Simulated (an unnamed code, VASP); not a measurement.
**Si2Ni: VASP beside the unnamed code**

```
Ni Si
1.0
     0.00000    2.72236    2.72236
     2.72236    0.00000    2.72236
     2.72236    2.72236    0.00000
Ni Si
1 2
Cartesian
  0.0000 0.0000 0.0000
  1.3612 1.3612 1.3612
  4.0835 4.0835 4.0835
```

Alike in both runs: functional PBE; k mesh 11 × 11 × 11; occupations fermi-dirac, width 0.1 eV; no spin polarisation.

The unnamed code relaxed the structure, and its values are those at the end. VASP's run is a single point on that final structure, the one shown.

```csv
,VASP,unnamed code
version,VASP 6.6.1,unnamed code
potentials or method,"VASP PAW PBE potentials, release 64 (Ni, Si)","PAW with the unnamed code's default frozen-core files, scalar-relativistic"
plane-wave cutoff (eV),520,420
valence electrons in the cell,18,26
```

```tsv
	VASP	unnamed code	unnamed code less VASP
pressure (GPa)	0.0	0.0	+0.03
```

With one functional, cell and mesh, what is left measures potentials, basis and numerics. VASP's potentials hold 18 valence electrons a cell and the unnamed code's 26, so a difference there can come from the potentials and not from the codes.

How long it took:

|  | VASP | unnamed code |
| --- | --- | --- |
| wall time | not given | 11 s |
| run on | 1 core | 2 threads |
| processor | Intel Xeon Platinum 8375C (Ice Lake) | Intel Xeon at 2.5 GHz (Skylake/Cascade Lake) |
| launch command | `mpirun -np 1 vasp_std > vasp.out` | `dft run input.yaml --threads 2 --pin off --max-ram 5120MiB --backend cpu --events-out ev --progress --plain --runs-dir out` |

Each run was timed once on a host shared with other jobs, which can slow it. The unnamed code's time covers its whole relaxation, of 5 steps. The unnamed code was a development build. These times show the scale of the cost.
